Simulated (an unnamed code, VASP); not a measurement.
**One calculation of Te3W, two programs**

```
Te W
1.0
     4.82174    0.00000    0.00000
     0.00000    4.82174    0.00000
     0.00000    0.00000    4.82174
Te W
3 1
Cartesian
  0.0000 2.4109 2.4109
  2.4109 0.0000 2.4109
  2.4109 2.4109 0.0000
  0.0000 0.0000 0.0000
```

Alike in both runs: task relaxation of cell and atoms; functional PBE; k mesh 4 × 4 × 4; occupations gaussian, width 0.1 eV; no spin polarisation.

|  | VASP | unnamed code |
| --- | --- | --- |
| version | VASP 6.6.1 | unnamed code |
| potentials or method | VASP PAW PBE potentials, release 64 (Te, W_sv) | scalar-relativistic, plane waves, PAW |
| plane-wave cutoff (eV) | 500 | 420 |
| valence electrons in the cell | 32 | 62 |

```csv
,VASP,unnamed code,unnamed code less VASP
"gap on the k mesh at the Fermi level, each at its own relaxed structure (eV)",none,none,-
relaxed volume (Å³/atom),23.93,23.89,-0.038
relaxed length of the cell vector where the two differ most in proportion (Å),4.574,4.572,-0.0025
```

A gap of «none» marks a metal or a gap that the smearing closes. VASP's potentials hold 32 valence electrons a cell and the unnamed code's 62, so a difference there can come from the potentials and not from the codes.

Spin-orbit coupling is off throughout.

How long it took:

|  | VASP | unnamed code |
| --- | --- | --- |
| wall time | not given | 10 s |
| run on | 1 core | 1 thread |
| processor | Intel Xeon 6975P-C (Granite Rapids) | Arm Neoverse V2 |
| launch command | `mpirun -np 1 vasp_std > vasp.out` | `dft run input.yaml --threads 1 --pin off --max-ram 2560MiB --backend cpu --events-out ev --progress --plain --runs-dir out` |

Each time is that of a single run on a host shared with other jobs, which can slow it. The unnamed code's time covers its whole relaxation, of 4 steps. The unnamed code was a development build.
